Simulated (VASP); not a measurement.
# BP (R3m) in VASP: notebook

BP is run at these levels: LDA; tasks: single point, relaxation of the atoms.

Program: VASP 6.6.1. These are calculated values, not measurements. Logs are shortened: lines on timing, memory, paths and dates and some standing lists are left out, and cuts for length are marked.

## Step 1: The cell of the first run

It takes space group R3m (No. 160, trigonal). The conventional cell has a = 3.207 Å, b = 3.207 Å, c = 7.762 Å, α = 90.00°, β = 90.00°, γ = 120.00°. Within 2.6 Å of B (site symmetry 3m) lie 4 P at 1.95 to 1.96 Å. Within 2.6 Å of P (site symmetry 3m) lie 4 B at 1.95 to 1.96 Å.

## Step 2: Single point, LDA

INCAR

```
PREC     = Accurate       # precision mode
ENCUT    = 500            # plane-wave cutoff, eV
EDIFF    = 1E-6           # SCF threshold, eV
ISMEAR   = 0              # smearing method
SIGMA    = 0.01           # smearing width, eV
LREAL    = False          # projectors in reciprocal space
LASPH    = True           # aspherical terms in the spheres
NELM     = 120            # most SCF steps
ALGO     = Normal         # electronic algorithm
ISIF     = 2              # what is computed and relaxed
LWAVE    = False          # write WAVECAR
LCHARG   = True           # write CHGCAR
GGA      = CA             # functional
LELF     = True           # ELF
LVHAR    = True         
NBANDS   = 11             # bands
GGA_COMPAT= False
```

KPOINTS

```
Automatic mesh
0
Gamma
  9 9 9
```

POSCAR

```
BP
1.0
   -0.0181238036      2.2497066006      2.2497066006
    2.2497066006     -0.0181238036      2.2497066006
    2.2497066006      2.2497066006     -0.0181238036
B P
1 1
Direct
   -0.0003523589     -0.0003523589     -0.0003523589
    0.2503523589      0.2503523589      0.2503523589
```

Potentials or basis: VASP PAW LDA potentials, release 64 (B, P).

Command:

```console
$ cat potpaw_LDA.64/B/POTCAR potpaw_LDA.64/P/POTCAR > POTCAR
$ mpirun -np 1 vasp_std > vasp.out
```

OUTCAR:

```text
PREC = Accurate
   ENCUT = 500
   EDIFF = 1E-6
   ISMEAR = 0
   LREAL = False
   LASPH = True
   NELM = 120
   ISIF = 2
   GGA = CA

 ion  position               nearest neighbor table
   1  1.000  1.000  1.000-   2 1.95   2 1.96   2 1.96   2 1.96
   2  0.250  0.250  0.250-   1 1.95   1 1.96   1 1.96   1 1.96

  LATTYP: Found a trigonal (rhomboedric) cell.
 ALAT       =     3.1816172067
 COS(alpha) =     0.4919279625

  Lattice vectors:

 A1 = (  -0.0181238036,   2.2497066006,   2.2497066006)
 A2 = (   2.2497066006,  -0.0181238036,   2.2497066006)
 A3 = (   2.2497066006,   2.2497066006,  -0.0181238036)

Analysis of symmetry for initial positions (statically):
=====================================================================
 Subroutine PRICEL returns:
 Original cell was already a primitive cell.

 Routine SETGRP: Setting up the symmetry group for a
 trigonal (rhombohedral) supercell.

 Subroutine GETGRP returns: Found  6 space group operations
 (whereof  6 operations were pure point group operations)
 out of a pool of 12 trial point group operations.

The static configuration has the point symmetry C_3v.

Analysis of symmetry for dynamics (positions and initial velocities):
=====================================================================
 Subroutine PRICEL returns:
 Original cell was already a primitive cell.

 Routine SETGRP: Setting up the symmetry group for a
 trigonal (rhombohedral) supercell.

 Subroutine GETGRP returns: Found  6 space group operations
 (whereof  6 operations were pure point group operations)
 out of a pool of 12 trial point group operations.

The dynamic configuration has the point symmetry C_3v.

 Subroutine INISYM returns: Found  6 space group operations
 (whereof  6 operations are pure point group operations),
 and found     1 'primitive' translations

----------------------------------------------------------------------------------------

                                     Primitive cell

  volume of cell :      23.0475

  direct lattice vectors                    reciprocal lattice vectors
    -0.018123804  2.249706601  2.249706601    -0.219583367  0.221366714  0.221366714
     2.249706601 -0.018123804  2.249706601     0.221366714 -0.219583367  0.221366714
     2.249706601  2.249706601 -0.018123804     0.221366714  0.221366714 -0.219583367

  length of vectors
     3.181617207  3.181617207  3.181617207     0.382391552  0.382391552  0.382391552

  position of ions in fractional coordinates (direct lattice)
     0.999647641  0.999647641  0.999647641
     0.250352359  0.250352359  0.250352359

  ion indices of the primitive-cell ions
   primitive index   ion index
                 1           1
                 2           2

----------------------------------------------------------------------------------------

 KPOINTS: Automatic mesh

Automatic generation of k-mesh.
 Grid dimensions read from file:
 generate k-points for:    9    9    9

 Generating k-lattice:

  Cartesian coordinates                     Fractional coordinates (reciprocal lattice)
    -0.024398152  0.024596302  0.024596302     0.111111111 -0.000000000 -0.000000000
     0.024596302 -0.024398152  0.024596302    -0.000000000  0.111111111 -0.000000000
     0.024596302  0.024596302 -0.024398152    -0.000000000 -0.000000000  0.111111111

  Length of vectors
     0.042487950  0.042487950  0.042487950

  Shift w.r.t. Gamma in fractional coordinates (k-lattice)
     0.000000000  0.000000000  0.000000000

 Subroutine IBZKPT returns following result:
 ===========================================

 Found     85 irreducible k-points:

 Following reciprocal coordinates:
            Coordinates               Weight
  0.000000  0.000000  0.000000      1.000000
  0.111111 -0.000000 -0.000000      6.000000
  0.222222  0.000000  0.000000      6.000000
  0.333333 -0.000000 -0.000000      6.000000
  0.444444  0.000000  0.000000      6.000000
  0.111111  0.111111 -0.000000      6.000000
[... 16 lines left out ...]
 -0.333333  0.333333  0.000000      6.000000
  0.444444  0.444444 -0.000000      6.000000
 [... further k-points ...]
   k-points           NKPTS =     85   k-points in BZ     NKDIM =     85   number of bands    NBANDS=     11
   number of dos      NEDOS =    301   number of ions     NIONS =      2
   total plane-waves  NPLWV =  13824
   dimension x,y,z NGX =    24 NGY =   24 NGZ =   24
   dimension x,y,z NGXF=    48 NGYF=   48 NGZF=   48
   ions per type =               1   1
   NGX,Y,Z   is equivalent  to a cutoff of  12.54, 12.54, 12.54 a.u.
   NGXF,Y,Z  is equivalent  to a cutoff of  25.08, 25.08, 25.08 a.u.
 SYSTEM =  unknown system
   PREC   = accura    normal or accurate (medium, high low for compatibility)
   ISTART =      0    job   : 0-new  1-cont  2-samecut
   ICHARG =      2    charge: 1-file 2-atom 10-const
   ISPIN  =      1    spin polarized calculation?
   LNONCOLLINEAR =      F non collinear calculations
   LSORBIT =      F    spin-orbit coupling
   LASPH  =      T    aspherical Exc in radial PAW
   ENCUT  =  500.0 eV  36.75 Ry    6.06 a.u.   5.80  5.80  5.80*2*pi/ulx,y,z
   NELM   =    120;   NELMIN=  2; NELMDL= -5     # of ELM steps
   EDIFF  = 0.1E-05   stopping-criterion for ELM
   LREAL  =      F    real-space projection
   EDIFFG = 0.1E-04   stopping-criterion for IOM
   NSW    =      0    number of steps for IOM
   IBRION =     -1    ionic relax: 0-MD 1-quasi-New 2-CG
   NFREE  =      0    steps in history (QN), initial steepest desc. (CG)
   ISIF   =      2    stress and relaxation
   ISYM   =      2    0-nonsym 1-usesym 2-fastsym
   POTIM  = 0.5000    time-step for ionic-motion
   TEBEG  =    0.0;   TEEND  =   0.0 temperature during run
   PSTRESS=    0.0 pullay stress
   NELECT =       8.0000    total number of electrons
   NUPDOWN=      -1.0000    fix difference up-down
   EMIN   =  10.00;   EMAX   =-10.00  energy-range for DOS
   EFERMI =   0.00;   METHOD = LEGACY
   ISMEAR =     0;   SIGMA  =   0.01  broadening in eV -4-tet -1-fermi 0-gaus
   EFERMI_NEDOS =   21; number of points for ismear=-14 and -15
   IALGO  =     38    algorithm
   IMIX   =      4    mixing-type and parameters
     AMIX     =   0.40;   BMIX     =  1.00
     AMIX_MAG =   1.60;   BMIX_MAG =  1.00
  volume/ion in A,a.u.               =      11.52        77.77
  Fermi-wavevector in a.u.,A,eV,Ry     =   1.150527  2.174181 18.010197  1.323712
  Thomas-Fermi vector in A             =   2.287190
   LORBIT       =      0    0 simple, 1 ext, 2 COOP (PROOUT), +10 PAW based schemes
   GGA     = CA    functional components
   LHFCALC =     F    Hartree Fock is set to
   AEXX    =    0.0000 exact exchange contribution
   IVDW    =     0    specifies the selected vdW correction
   LEPSILON=     F    determine dielectric tensor
   LRPA    =     F    only Hartree local field effects (RPA)
 non-spin polarized calculation
 Gauss-broadening in eV      SIGMA  =   0.01
  energy-cutoff  :      500.00
  volume of cell :       23.05
 maximum number of plane-waves:       596
   NGX = 11   NGY = 11   NGZ = 11

 number of electron       8.0000001 magnetization

 Free energy of the ion-electron system (eV)
  ---------------------------------------------------
  ext. energy  EPLUGINS =         0.00000000
  ---------------------------------------------------
  free energy    TOTEN  =       -14.39188459 eV

  energy without entropy =      -14.39188459  energy(sigma->0) =      -14.39188459

 E-fermi :   7.7386     XC(G=0): -11.1442

 val. band max:        7.6377177137   @ k =   0.0000   0.0000   0.0000
 cond. band min:       8.7461467709   @ k =   0.4444   0.4444  -0.0000
 fundamental gap:      1.1084290572
 Fermi energy:         7.7385564452

 k-point     1 :       0.0000    0.0000    0.0000
  band No.  band energies     occupation
      1      -7.9415      2.00000
      2       7.5352      2.00000
      3       7.5352      2.00000
      4       7.6377      2.00000
      5      10.9027      0.00000
      6      10.9027      0.00000
      7      11.0956      0.00000
      8      15.1556      0.00000
      9      18.9253      0.00000
     10      19.7920      0.00000
     11      19.7920      0.00000

 k-point     2 :       0.1111   -0.0000   -0.0000
  band No.  band energies     occupation
      1      -7.7184      2.00000
      2       5.9906      2.00000
      3       7.1884      2.00000
      4       7.2727      2.00000
      5      11.3907      0.00000
      6      11.4311      0.00000
      7      11.5863      0.00000
      8      15.7413      0.00000
      9      18.9400      0.00000
     10      18.9973      0.00000
     11      19.6054      0.00000

 k-point     3 :       0.2222    0.0000    0.0000
  band No.  band energies     occupation
      1      -7.0599      2.00000
      2       3.3408      2.00000
      3       6.5783      2.00000
      4       6.6462      2.00000
      5      11.6665      0.00000
      6      12.1575      0.00000
      7      12.3056      0.00000
      8      16.9300      0.00000
      9      18.3874      0.00000
     10      18.5416      0.00000
     11      20.4649      0.00000

 k-point     4 :       0.3333   -0.0000   -0.0000
  band No.  band energies     occupation
      1      -6.0175      2.00000
      2       0.7808      2.00000
      3       6.0963      2.00000
      4       6.1470      2.00000
      5      11.5812      0.00000
      6      12.3728      0.00000
      7      12.4946      0.00000
      8      17.5875      0.00000
      9      19.3746      0.00000
     10      19.6007      0.00000
     11      20.9557      0.00000
[... 239 lines left out ...]
 k-point    22 :      -0.4444    0.3333    0.0000
  band No.  band energies     occupation
      1      -3.3428      2.00000
      2      -0.4115      2.00000
      3       1.6844      2.00000
      4       4.0347      2.00000
      5       9.6567      0.00000
      6      12.7643      0.00000
      7      17.2350      0.00000
      8      17.8137      0.00000
      9      20.2664      0.00000
     10      21.5960      0.00000
     11      25.6419      0.00000

 k-point    23 :      -0.3333    0.3333    0.0000
  band No.  band energies     occupation
      1      -3.4953      2.00000
      2      -0.2275      2.00000
      3       1.1303      2.00000
      4       4.5425      2.00000
      5      10.2173      0.00000
      6      15.6187      0.00000
      7      16.1310      0.00000
      8      17.4434      0.00000
      9      17.9962      0.00000
     10      19.4172      0.00000
     11      26.1073      0.00000

 k-point    24 :       0.4444    0.4444   -0.0000
  band No.  band energies     occupation
      1      -3.5554      2.00000
      2      -0.3855      2.00000
      3       3.4186      2.00000
      4       3.5545      2.00000
      5       8.7461      0.00000
      6       9.4018      0.00000
      7      19.2699      0.00000
      8      19.3258      0.00000
      9      22.5337      0.00000
     10      24.1259      0.00000
     11      25.8899      0.00000

 [... further k-points ...]

------------------------ aborting loop because EDIFF is reached ----------------------------------------

  FORCE on cell =-STRESS in cart. coord.  units (eV):
  Direction    XX          YY          ZZ          XY          YZ          ZX
  --------------------------------------------------------------------------------------
  -------------------------------------------------------------------------------------
  Total       -0.4499235     -0.4499235     -0.4499235      0.2175448      0.2175448      0.2175448
  in kB      -31.2769997    -31.2769997    -31.2769997     15.1229020     15.1229020     15.1229020
  external PRESSURE =     -31.2769997 kB  Pullay stress =       0.0000000 kB

 VOLUME and BASIS-vectors are now :
 -----------------------------------------------------------------------------
  energy-cutoff  :      500.00
  volume of cell :       23.05
      direct lattice vectors                 reciprocal lattice vectors
    -0.018123804  2.249706601  2.249706601    -0.219583367  0.221366714  0.221366714
     2.249706601 -0.018123804  2.249706601     0.221366714 -0.219583367  0.221366714
     2.249706601  2.249706601 -0.018123804     0.221366714  0.221366714 -0.219583367

 POSITION                                       TOTAL-FORCE (eV/Angst)
 -----------------------------------------------------------------------------------
      4.47971      4.47971      4.47971         0.000068      0.000068      0.000068
      1.12190      1.12190      1.12190        -0.000068     -0.000068     -0.000068
 -----------------------------------------------------------------------------------
    total drift:                                0.000028      0.000028      0.000028

  FREE ENERGIE OF THE ION-ELECTRON SYSTEM (eV)
  ---------------------------------------------------
  free  energy   TOTEN  =       -14.3918845919 eV

  energy  without entropy=      -14.3918845919  energy(sigma->0) =      -14.39188459
```

Wall time 4.5 s (1 thread of Intel Xeon 8481C, shared host); peak memory 0.13 GiB.

What came out:

```yaml
Free_energy: -14.3919 eV
Pressure: -3.1 GPa
Band_gap_on_the_k_mesh: 1.11 eV (least direct gap 3.27 eV)
```

Levels at points of the mesh, in eV from the valence-band top:
| k point | band 2 | band 3 | band 4 | band 5 | band 6 | band 7 |
| --- | --- | --- | --- | --- | --- | --- |
| (0.00, 0.00, 0.00) | -0.10 | -0.10 | 0.00 | 3.26 | 3.26 | 3.46 |

Caveat: the cell stands under tension. A k mesh can miss the band edges.

## Step 3: Relaxation of the atoms, LDA (strained cell)

INCAR

```
SYSTEM = BP
PREC = Accurate
ENCUT = 450
EDIFF = 1E-7
ISMEAR = 0
SIGMA = 0.02
LREAL = .FALSE.
LASPH = .TRUE.
NELM = 120
ALGO = Normal
ISIF = 2
LWAVE = .FALSE.
LCHARG = .FALSE.
GGA = CA
IBRION = 2
NSW = 60
EDIFFG = -0.002
GGA_COMPAT = .FALSE.
NELMIN = 4
```

KPOINTS

```
regular mesh
0
G
  9 9 9
  0 0 0
```

POSCAR

```
BP
1.0
   -0.0073275840      2.2605028202      2.2605028202
    2.2605028202     -0.0073275840      2.2605028202
    2.2605028202      2.2605028202     -0.0073275840
B P
1 1
Direct
   -0.0004807819     -0.0004807819     -0.0004807819
    0.2504807819      0.2504807819      0.2504807819
```

Potentials or basis: VASP PAW LDA potentials, release 64 (B, P).

Command:

```console
$ cat potpaw_LDA.64/B/POTCAR potpaw_LDA.64/P/POTCAR > POTCAR
$ mpirun -np 1 vasp_std > vasp.out
```

Run time: 11 s. Hardware: 1 thread of Intel Xeon 8481C, shared host; peak memory 0.13 GiB.

It converged, with:

```
Free energy               : -14.3900 eV
Energy gained by relaxing : 0.1 meV/atom
Ionic steps               : 3
Pressure after relaxing   : -4.3 GPa
Band gap on the k mesh    : 1.17 eV (least direct gap 3.33 eV)
```

Stress tensor (GPa, compression positive):
```
-4.27  0.60  0.60
 0.60 -4.27  0.60
 0.60  0.60 -4.27
```

The path:
```csv
step,energy change (eV),largest force (eV/Å),pressure (GPa)
1,0.0000,0.1017,-4.28
2,-0.0001,0.0841,-4.27
3,-0.0003,0.0000,-4.27
```

Final structure:
```xyz
2
Lattice="-0.0073 2.2605 2.2605 2.2605 -0.0073 2.2605 2.2605 2.2605 -0.0073" Properties=species:S:1:pos:R:3 pbc="T T T"
B     4.5131    4.5131    4.5131
P     1.1290    1.1290    1.1290
```

Levels at points of the mesh, in eV from the valence-band top:
| k point | band 1 | band 2 | band 3 | band 4 | band 5 | band 6 | band 7 | band 8 |
| --- | --- | --- | --- | --- | --- | --- | --- | --- |
| (0.00, 0.00, 0.00) | -15.47 | -0.04 | -0.04 | 0.00 | 3.33 | 3.33 | 3.41 | 7.44 |

Caveat: the cell differs from its parent crystal (strained cell). A k mesh can miss the band edges.

(Continued in part 2 of 2.)
